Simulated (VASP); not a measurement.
The system is Al7N.

```
CELL_PARAMETERS angstrom
0.00000 3.86816 3.86816
3.86816 0.00000 3.86816
3.86816 3.86816 0.00000
ATOMIC_POSITIONS crystal
Al 0.80754 0.19246 0.19246
Al 0.19246 0.80754 0.80754
Al 0.19246 0.80754 0.19246
Al 0.80754 0.19246 0.80754
Al 0.19246 0.19246 0.80754
Al 0.80754 0.80754 0.19246
Al 0.50000 0.50000 0.50000
N 0.00000 0.00000 0.00000
```

The cell was generated, and may not be a known phase.

| Property | Result |
| --- | --- |
| Program | VASP 6.6.1 |
| Task | relaxation of cell and atoms |
| Functional | PBE |
| Potentials or basis | VASP PAW PBE potentials, release 64 (Al, N) |
| Cutoff | 600 eV |
| k mesh | 4 × 4 × 4 |
| Occupations | gaussian, width 0.2 eV |
| Spin | no spin polarisation |

At the start: pressure 117.4 GPa; volume 14.47 Å³/atom.

Question: How do energy, volume and symmetry change on relaxing?

Answer: Over 14 steps the energy falls by 3412.9 meV/atom and the volume is 23.97 Å³/atom (+65.6 %); space group Fm-3m (No. 225, to 0.1 Å) before and after.

The path:
| step | energy change (eV) | largest force (eV/Å) | pressure (GPa) | volume (Å³) |
| --- | --- | --- | --- | --- |
| 1 | 0.0000 | 23.6018 | 117.40 | 115.76 |
| 2 | 0.0840 | 10.7897 | 12.65 | 399.73 |
| 3 | -2.9563 | 9.4210 | 11.53 | 368.21 |
| 4 | -5.3389 | 8.4695 | 10.54 | 342.25 |
| 5 | -17.1601 | 6.5058 | 8.65 | 208.98 |
| 6 | -21.9916 | 5.4260 | 15.98 | 157.81 |
| 7 | -22.4434 | 3.3610 | 27.53 | 135.70 |
| 8 | -22.4965 | 4.8142 | 20.05 | 146.43 |
| 9 | -22.5663 | 4.5011 | 21.74 | 143.47 |
| 10 | -27.0102 | 1.0392 | -1.98 | 200.02 |
| 11 | -27.0099 | 1.0446 | -1.95 | 199.77 |
| 12 | -27.2532 | 0.4904 | -0.12 | 192.15 |
| 13 | -27.2816 | 0.1719 | 1.00 | 188.70 |
| 14 | -27.3033 | 0.0712 | 0.46 | 191.73 |

Final structure:
```
Al N
1.0
     0.00000    4.57670    4.57670
     4.57670    0.00000    4.57670
     4.57670    4.57670    0.00000
Al N
7 1
Direct
  0.77706 0.22294 0.22294
  0.22294 0.77706 0.77706
  0.22294 0.77706 0.22294
  0.77706 0.22294 0.77706
  0.22294 0.22294 0.77706
  0.77706 0.77706 0.22294
  0.50000 0.50000 0.50000
  0.00000 0.00000 0.00000
```

Caveat: the volume moved by over 15 % at a fixed basis, so the end points are rough; the relaxation stopped at a loose force limit of 0.08 eV/Å, so its end isn't a converged minimum.

The PBE cell relaxation behind this (8 atoms in its input) took 8.5 min on one MPI rank of Intel Xeon 8481C. Launch command: `mpirun -np 1 vasp_std > vasp.out`. The host was shared, so the time is rough.
